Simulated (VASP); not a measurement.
# P (P6_3/mmc) in VASP: notebook

P is run at these levels: PBE; tasks: single point, relaxation of cell and atoms.

All numbers are computed with VASP 6.6.1; they aren't measurements. Logs are shortened: lines on timing, memory, paths and dates and some standing lists are left out, and cuts for length are marked.

### Step 1. The cell of the first run

The structure is hexagonal, space group P6_3/mmc (No. 194). Conventional cell: a = 3.296 Å, b = 3.296 Å, c = 3.221 Å, α = 90.00°, β = 90.00°, γ = 120.00°. Within 3.3 Å of P (site symmetry -6m2) lie 14 P at 2.49 to 3.30 Å.

This isn't the form of P at room conditions, which is orthorhombic.

### Step 2. Single point, PBE

INCAR reads:

```
ALGO = Normal
EDIFF = 1E-6
ENCUT = 520
GGA = PE
ISIF = 2
ISMEAR = 0
LASPH = T
LCHARG = F
LREAL = F
LWAVE = F
NBANDS = 12
NELM = 100
PREC = Accurate
SIGMA = 0.1
```

KPOINTS reads:

```
k-points
0
Gamma
  21 21 18
```

POSCAR reads:

```
P
1.0
    3.2961562395      0.0000000000      0.0000000000
   -1.6480781197      2.8545550382      0.0000000000
    0.0000000000      0.0000000000      3.2207416510
P
2
Direct
    0.3333333333      0.6666666667      0.2500000000
    0.6666666667      0.3333333333      0.7500000000
```

Potentials or basis: VASP PAW PBE potentials, release 64 (P).

The run is started by

```sh
$ cat potpaw_PBE.64/P/POTCAR > POTCAR
$ mpirun -np 1 vasp_std > vasp.out
```

OUTCAR:

```text
EDIFF = 1E-6
   ENCUT = 520
   GGA = PE
   ISIF = 2
   ISMEAR = 0
   LASPH = T
   LREAL = F
   NELM = 100
   PREC = Accurate

 ion  position               nearest neighbor table
   1  0.333  0.667  0.250-   2 2.49   2 2.49   2 2.49   2 2.49   2 2.49   2 2.49
   2  0.667  0.333  0.750-   1 2.49   1 2.49   1 2.49   1 2.49   1 2.49   1 2.49

  LATTYP: Found a hexagonal cell.
 ALAT       =     3.2961562395
 C/A-ratio  =     0.9771204448

  Lattice vectors:

 A1 = (   3.2961562395,   0.0000000000,   0.0000000000)
 A2 = (  -1.6480781197,   2.8545550382,   0.0000000000)
 A3 = (   0.0000000000,   0.0000000000,   3.2207416510)

Analysis of symmetry for initial positions (statically):
=====================================================================
 Subroutine PRICEL returns:
 Original cell was already a primitive cell.

 Routine SETGRP: Setting up the symmetry group for a
 hexagonal supercell.

 Subroutine GETGRP returns: Found 24 space group operations
 (whereof 12 operations were pure point group operations)
 out of a pool of 24 trial point group operations.

The static configuration has the point symmetry D_3d.
 The point group associated with its full space group is D_6h.

Analysis of symmetry for dynamics (positions and initial velocities):
=====================================================================
 Subroutine PRICEL returns:
 Original cell was already a primitive cell.

 Routine SETGRP: Setting up the symmetry group for a
 hexagonal supercell.

 Subroutine GETGRP returns: Found 24 space group operations
 (whereof 12 operations were pure point group operations)
 out of a pool of 24 trial point group operations.

The dynamic configuration has the point symmetry D_3d.
 The point group associated with its full space group is D_6h.

 Subroutine INISYM returns: Found 24 space group operations
 (whereof 12 operations are pure point group operations),
 and found     1 'primitive' translations

----------------------------------------------------------------------------------------

                                     Primitive cell

  volume of cell :      30.3041

  direct lattice vectors                    reciprocal lattice vectors
     3.296156240  0.000000000  0.000000000     0.303383677  0.175158648  0.000000000
    -1.648078120  2.854555038  0.000000000     0.000000000  0.350317295  0.000000000
     0.000000000  0.000000000  3.220741651     0.000000000  0.000000000  0.310487493

  length of vectors
     3.296156240  3.296156239  3.220741651     0.350317295  0.350317295  0.310487493

  position of ions in fractional coordinates (direct lattice)
     0.333333333  0.666666667  0.250000000
     0.666666667  0.333333333  0.750000000

  ion indices of the primitive-cell ions
   primitive index   ion index
                 1           1
                 2           2

----------------------------------------------------------------------------------------

 KPOINTS: k-points

Automatic generation of k-mesh.
 Grid dimensions read from file:
 generate k-points for:   21   21   18

 Generating k-lattice:

  Cartesian coordinates                     Fractional coordinates (reciprocal lattice)
     0.014446842  0.008340888  0.000000000     0.047619048  0.000000000  0.000000000
     0.000000000  0.016681776  0.000000000     0.000000000  0.047619048  0.000000000
     0.000000000  0.000000000  0.017249305     0.000000000  0.000000000  0.055555556

  Length of vectors
     0.016681776  0.016681776  0.017249305

  Shift w.r.t. Gamma in fractional coordinates (k-lattice)
     0.000000000  0.000000000  0.000000000

 Subroutine IBZKPT returns following result:
 ===========================================

 Found    480 irreducible k-points:

 Following reciprocal coordinates:
            Coordinates               Weight
  0.000000  0.000000  0.000000      1.000000
  0.047619  0.000000  0.000000      6.000000
  0.095238  0.000000  0.000000      6.000000
  0.142857  0.000000  0.000000      6.000000
  0.190476  0.000000  0.000000      6.000000
  0.238095  0.000000  0.000000      6.000000
[... 16 lines left out ...]
  0.142857  0.095238  0.000000     12.000000
  0.190476  0.095238  0.000000     12.000000
 [... further k-points ...]
   k-points           NKPTS =    480   k-points in BZ     NKDIM =    480   number of bands    NBANDS=     12
   number of dos      NEDOS =    301   number of ions     NIONS =      2
   total plane-waves  NPLWV =  18816
   dimension x,y,z NGX =    28 NGY =   28 NGZ =   24
   dimension x,y,z NGXF=    56 NGYF=   56 NGZF=   48
   ions per type =               2
   NGX,Y,Z   is equivalent  to a cutoff of  14.12, 14.12, 12.39 a.u.
   NGXF,Y,Z  is equivalent  to a cutoff of  28.24, 28.24, 24.78 a.u.
 SYSTEM =  unknown system
   PREC   = accura    normal or accurate (medium, high low for compatibility)
   ISTART =      0    job   : 0-new  1-cont  2-samecut
   ICHARG =      2    charge: 1-file 2-atom 10-const
   ISPIN  =      1    spin polarized calculation?
   LNONCOLLINEAR =      F non collinear calculations
   LSORBIT =      F    spin-orbit coupling
   LASPH  =      T    aspherical Exc in radial PAW
   ENCUT  =  520.0 eV  38.22 Ry    6.18 a.u.   6.13  6.13  5.99*2*pi/ulx,y,z
   NELM   =    100;   NELMIN=  2; NELMDL= -5     # of ELM steps
   EDIFF  = 0.1E-05   stopping-criterion for ELM
   LREAL  =      F    real-space projection
   EDIFFG = 0.1E-04   stopping-criterion for IOM
   NSW    =      0    number of steps for IOM
   IBRION =     -1    ionic relax: 0-MD 1-quasi-New 2-CG
   NFREE  =      0    steps in history (QN), initial steepest desc. (CG)
   ISIF   =      2    stress and relaxation
   ISYM   =      2    0-nonsym 1-usesym 2-fastsym
   POTIM  = 0.5000    time-step for ionic-motion
   TEBEG  =    0.0;   TEEND  =   0.0 temperature during run
   PSTRESS=    0.0 pullay stress
   NELECT =      10.0000    total number of electrons
   NUPDOWN=      -1.0000    fix difference up-down
   EMIN   =  10.00;   EMAX   =-10.00  energy-range for DOS
   EFERMI =   0.00;   METHOD = LEGACY
   ISMEAR =     0;   SIGMA  =   0.10  broadening in eV -4-tet -1-fermi 0-gaus
   EFERMI_NEDOS =   21; number of points for ismear=-14 and -15
   IALGO  =     38    algorithm
   IMIX   =      4    mixing-type and parameters
     AMIX     =   0.40;   BMIX     =  1.00
     AMIX_MAG =   1.60;   BMIX_MAG =  1.00
  volume/ion in A,a.u.               =      15.15       102.25
  Fermi-wavevector in a.u.,A,eV,Ry     =   1.131290  2.137829 17.412983  1.279818
  Thomas-Fermi vector in A             =   2.267989
   LORBIT       =      0    0 simple, 1 ext, 2 COOP (PROOUT), +10 PAW based schemes
   GGA     = PE    functional components
   LHFCALC =     F    Hartree Fock is set to
   AEXX    =    0.0000 exact exchange contribution
   IVDW    =     0    specifies the selected vdW correction
   LEPSILON=     F    determine dielectric tensor
   LRPA    =     F    only Hartree local field effects (RPA)
 non-spin polarized calculation
 Gauss-broadening in eV      SIGMA  =   0.10
  energy-cutoff  :      520.00
  volume of cell :       30.30
 maximum number of plane-waves:       834
 NGX is ok and might be reduce to    28

 number of electron      10.0000000 magnetization

 number of electron       9.9999998 magnetization

 Free energy of the ion-electron system (eV)
  ---------------------------------------------------
  ext. energy  EPLUGINS =         0.00000000
  ---------------------------------------------------
  free energy    TOTEN  =        -9.95534775 eV

  energy without entropy =       -9.95165049  energy(sigma->0) =       -9.95349912

 E-fermi :   9.1795     XC(G=0): -11.1328

 val. band max:        9.1788377165   @ k =   0.2381   0.0476   0.2222
 cond. band min:       9.1800799381   @ k =   0.2857   0.0476   0.4444
 fundamental gap:      0.0012422216
 Fermi energy:         9.1795367417

 k-point     1 :       0.0000    0.0000    0.0000
  band No.  band energies     occupation
      1      -7.0684      2.00000
      2       5.2589      2.00000
      3       5.7661      2.00000
      4       7.3879      2.00000
      5       7.3879      2.00000
      6      11.3602      0.00000
      7      11.3602      0.00000
      8      11.9213      0.00000
      9      17.2168      0.00000
     10      17.8363      0.00000
     11      20.7244      0.00000
     12      20.7248      0.00000

 k-point     2 :       0.0476    0.0000    0.0000
  band No.  band energies     occupation
      1      -7.0318      2.00000
      2       5.2917      2.00000
      3       5.5496      2.00000
      4       7.2919      2.00000
      5       7.3731      2.00000
      6      11.3041      0.00000
      7      11.5062      0.00000
      8      12.1398      0.00000
      9      16.9575      0.00000
     10      17.9825      0.00000
     11      20.6432      0.00000
     12      20.9264      0.00000

 k-point     3 :       0.0952    0.0000    0.0000
  band No.  band energies     occupation
      1      -6.9220      2.00000
      2       4.9574      2.00000
      3       5.3900      2.00000
      4       7.0429      2.00000
      5       7.3766      2.00000
      6      11.0920      0.00000
      7      11.9015      0.00000
      8      12.7730      0.00000
      9      16.3254      0.00000
     10      18.2694      0.00000
     11      20.4252      0.00000
     12      20.9795      0.00000

 k-point     4 :       0.1429    0.0000    0.0000
  band No.  band energies     occupation
      1      -6.7399      2.00000
      2       4.1304      2.00000
      3       5.5528      2.00000
      4       6.7159      2.00000
      5       7.4298      2.00000
      6      10.8043      0.00000
      7      12.4608      0.00000
      8      13.6443      0.00000
      9      15.5237      0.00000
     10      18.2798      0.00000
     11      20.1260      0.00000
     12      20.7942      0.00000

 k-point     5 :       0.1905    0.0000    0.0000
  band No.  band energies     occupation
      1      -6.4866      2.00000
      2       3.1941      2.00000
      3       5.7785      2.00000
      4       6.3704      2.00000
      5       7.5118      2.00000
      6      10.5421      0.00000
      7      13.1050      0.00000
      8      14.5830      0.00000
      9      14.6597      0.00000
     10      17.8824      0.00000
     11      19.7980      0.00000
     12      20.6419      0.00000
[... 228 lines left out ...]
      1      -3.9080      2.00000
      2      -1.8081      2.00000
      3       4.8018      2.00000
      4       7.8521      2.00000
      5       7.9560      2.00000
      6      10.2991      0.00000
      7      12.0125      0.00000
      8      12.4703      0.00000
      9      15.5594      0.00000
     10      18.2483      0.00000
     11      21.3564      0.00000
     12      21.9015      0.00000

 k-point    22 :       0.0952    0.0952    0.0000
  band No.  band energies     occupation
      1      -6.6310      2.00000
      2       3.7624      2.00000
      3       5.6500      2.00000
      4       6.2716      2.00000
      5       7.6283      2.00000
      6      11.2882      0.00000
      7      11.9735      0.00000
      8      14.3004      0.00000
      9      15.1438      0.00000
     10      18.1636      0.00000
     11      19.7575      0.00000
     12      20.6119      0.00000

 k-point    23 :       0.1429    0.0952    0.0000
  band No.  band energies     occupation
      1      -6.3785      2.00000
      2       2.9505      2.00000
      3       5.7685      2.00000
      4       5.8749      2.00000
      5       7.8255      2.00000
      6      11.2047      0.00000
      7      12.4236      0.00000
      8      14.3797      0.00000
      9      15.1544      0.00000
     10      17.7148      0.00000
     11      19.2967      0.00000
     12      20.5267      0.00000

 k-point    24 :       0.1905    0.0952    0.0000
  band No.  band energies     occupation
      1      -6.0573      2.00000
      2       2.0757      2.00000
      3       5.3091      2.00000
      4       6.1598      2.00000
      5       8.0357      2.00000
      6      11.0353      0.00000
      7      13.1003      0.00000
      8      13.5828      0.00000
      9      15.7442      0.00000
     10      17.2705      0.00000
     11      18.8544      0.00000
     12      20.6825      0.00000

 [... further k-points ...]

------------------------ aborting loop because EDIFF is reached ----------------------------------------

  FORCE on cell =-STRESS in cart. coord.  units (eV):
  Direction    XX          YY          ZZ          XY          YZ          ZX
  --------------------------------------------------------------------------------------
  -------------------------------------------------------------------------------------
  Total       -0.0308585     -0.0308585     -0.0405384     -0.0000000      0.0000000      0.0000000
  in kB       -1.6314861     -1.6314861     -2.1432624     -0.0000000      0.0000000      0.0000000
  external PRESSURE =      -1.8020782 kB  Pullay stress =       0.0000000 kB

 VOLUME and BASIS-vectors are now :
 -----------------------------------------------------------------------------
  energy-cutoff  :      520.00
  volume of cell :       30.30
      direct lattice vectors                 reciprocal lattice vectors
     3.296156240  0.000000000  0.000000000     0.303383677  0.175158648  0.000000000
    -1.648078120  2.854555038  0.000000000     0.000000000  0.350317295  0.000000000
     0.000000000  0.000000000  3.220741651     0.000000000  0.000000000  0.310487493

 POSITION                                       TOTAL-FORCE (eV/Angst)
 -----------------------------------------------------------------------------------
     -0.00000      1.90304      0.80519         0.000000      0.000000      0.000000
      1.64808      0.95152      2.41556        -0.000000     -0.000000      0.000000
 -----------------------------------------------------------------------------------
    total drift:                                0.000000     -0.000000      0.000000

  FREE ENERGIE OF THE ION-ELECTRON SYSTEM (eV)
  ---------------------------------------------------
  free  energy   TOTEN  =        -9.9553477496 eV

  energy  without entropy=       -9.9516504945  energy(sigma->0) =       -9.95349912
```

Wall time 41 s (1 thread of Intel Xeon 6975P-C (Granite Rapids), shared host); peak memory 0.24 GiB.

What came out:

- Free energy: -9.9553 eV
- Pressure: -0.2 GPa
- Band gap on the k mesh: zero (bands 5 and 6 overlap by 5.72 eV)

### Step 3. Relaxation of cell and atoms, PBE

INCAR reads:

```
SYSTEM = P
PREC = Accurate
ENCUT = 600
EDIFF = 1E-7
ISMEAR = 0
SIGMA = 0.1
LREAL = .False.
LASPH = .True.
NELM = 100
ALGO = Normal
ISIF = 3
LWAVE = .False.
LCHARG = .False.
GGA = PE
IBRION = 2
NSW = 100
EDIFFG = -0.01
```

KPOINTS reads:

```
regular mesh
0
Gamma
  21 21 18
  0 0 0
```

POSCAR reads:

```
P
1.0
    3.2989391212      0.0000000000      0.0000000000
   -1.6494695606      2.8569650845      0.0000000000
    0.0000000000      0.0000000000      3.2153378347
P
2
Direct
    0.3333333333      0.6666666667      0.2500000000
    0.6666666667      0.3333333333      0.7500000000
```

Potentials or basis: VASP PAW PBE potentials, release 64 (P).

The run is started by

```sh
$ cat potpaw_PBE.64/P/POTCAR > POTCAR
$ mpirun -np 1 vasp_std > vasp.out
```

It took 96 s on 1 thread of Intel Xeon 8259CL, shared host; peak memory 0.26 GiB.

It converged, with:

```yaml
Free_energy: -9.9558 eV
Relaxed_volume: 15.13 Å³/atom
Relaxed_cell: a = 3.295 Å, b = 3.295 Å, c = 3.219 Å, α = 90.00°, β = 90.00°, γ = 120.00°
Space_group_after_relaxing_to_0.1_Å: P6_3/mmc (No. 194)
Energy_gained_by_relaxing: 0.1 meV/atom
Ionic_steps: 2
Pressure_after_relaxing: 0.0 GPa
Band_gap_on_the_k_mesh: zero (bands 5 and 6 overlap by 5.73 eV)
```

The path:
| step | energy change (eV) | largest force (eV/Å) | pressure (GPa) | volume (Å³) |
| --- | --- | --- | --- | --- |
| 1 | 0.0000 | 0.0000 | -0.11 | 30.30 |
| 2 | -0.0001 | 0.0000 | -0.02 | 30.26 |

Final structure:
```
P
1.0
     3.29457    0.00000    0.00000
    -1.64729    2.85318    0.00000
     0.00000    0.00000    3.21890
P
2
Cartesian
  0.0000 1.9021 0.8047
  1.6473 0.9511 2.4142
```

Levels at points of the mesh, in eV from the Fermi level:
```
           k point  band 1  band 2  band 3  band 4  band 5  band 6  band 7  band 8  band 9
(0.00, 0.00, 0.00)  -16.26   -3.93   -3.40   -1.80   -1.80    2.18    2.18    2.74    8.05
(0.00, 0.00, 0.50)  -12.90  -12.90    0.95    0.95    0.95    0.95    2.97    2.97    7.08
```

(Continued in part 2 of 3.)

The gap in the log of VASP goes by the Fermi energy; the results here count the filled bands.